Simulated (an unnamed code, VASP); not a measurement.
**Ge in VASP and in the unnamed code**

File POSCAR:

```
Ge
1.0
   -2.4217470188      2.4217470188      1.5912013098
    2.4217470188     -2.4217470188      1.5912013098
    2.4217470188      2.4217470188     -1.5912013098
Ge
2
Direct
    0.2500000000      0.7500000000      0.5000000000
    0.5000000000      0.5000000000      0.0000000000
```

INCAR.step1

```
SYSTEM = Ge
  PREC = Accurate
  ENCUT = 550
  ISMEAR = 0
  SIGMA = 0.15
  LREAL = .FALSE.
  LASPH = .TRUE.
  NELM = 120
  NBANDS = 21
  GGA = PE
  ALGO = Normal
  EDIFF = 1E-5
  LWAVE = .TRUE.
  LCHARG = .FALSE.
  GGA_COMPAT = .FALSE.
  KPAR = 4
```

INCAR.step2

```
SYSTEM = Ge
  PREC = Accurate
  ENCUT = 550
  EDIFF = 1E-6
  ISMEAR = 0
  SIGMA = 0.15
  LREAL = .FALSE.
  LASPH = .TRUE.
  NELM = 120
  ALGO = Normal
  ISIF = 2
  LWAVE = .FALSE.
  LCHARG = .TRUE.
  METAGGA = R2SCAN
  LMIXTAU = .TRUE.
  LVHAR = .TRUE.
  NBANDS = 21
  ISTART = 1
  GGA_COMPAT = .FALSE.
  KPAR = 4
```

The input KPOINTS:

```
regular mesh
0
G
  26 26 26
  0 0 0
```

Input for the unnamed code:

```yaml
crystal:
  lattice:
    - [-2.4217470188, 2.4217470188, 1.5912013098]
    - [2.4217470188, -2.4217470188, 1.5912013098]
    - [2.4217470188, 2.4217470188, -1.5912013098]
  atoms:
    - { symbol: Ge, position: [0.25, 0.75, 0.5] }
    - { symbol: Ge, position: [0.5, 0.5, 0.0] }
basis:
  ecutwfc: 500
kpoints:
  mp_grid: { grid: [26, 26, 26] }
hamiltonian:
  xc: r2scan
scf:
  occupations: { method: gaussian, width: 0.15 }
output:
  forces: true
  stress: true
  eigenvalues: true
```

Alike in both runs: task single point; functional r2SCAN; k mesh 26 × 26 × 26; occupations gaussian, width 0.15 eV; no spin polarisation.

```csv
,VASP,unnamed code
version,VASP 6.6.1,unnamed code
potentials or method,"VASP PAW PBE potentials, release 64 (Ge_d)","scalar-relativistic, plane waves, PAW"
plane-wave cutoff (eV),550,500
valence electrons in the cell,28,28
```

The unnamed code gave:

```
gap on the k mesh at the Fermi level (eV)                     : none
pressure (GPa)                                                : 3.0
traceless stress, the component that is largest in VASP (GPa) : -4.15
```

What did VASP give for the same quantities?

gap on the k mesh at the Fermi level (eV): none; pressure (GPa): 3.0; traceless stress, the component that is largest in VASP (GPa): -4.17.

VASP's potentials were made for PBE, not for r2SCAN. A gap of «none» marks a metal or a gap that the smearing closes.

Time and hardware:

- unnamed code: 161 s of wall time on 1 thread of an Intel Xeon at 2.5 GHz (Skylake/Cascade Lake), started by `dft run input.yaml --threads 1 --pin off --max-ram 2560MiB --backend cpu --events-out ev --progress --plain --runs-dir out`.

Each run was timed once on a host shared with other jobs, which can slow it. A run may also have computed things that aren't shown. The unnamed code was a development build. These times show the scale of the cost.
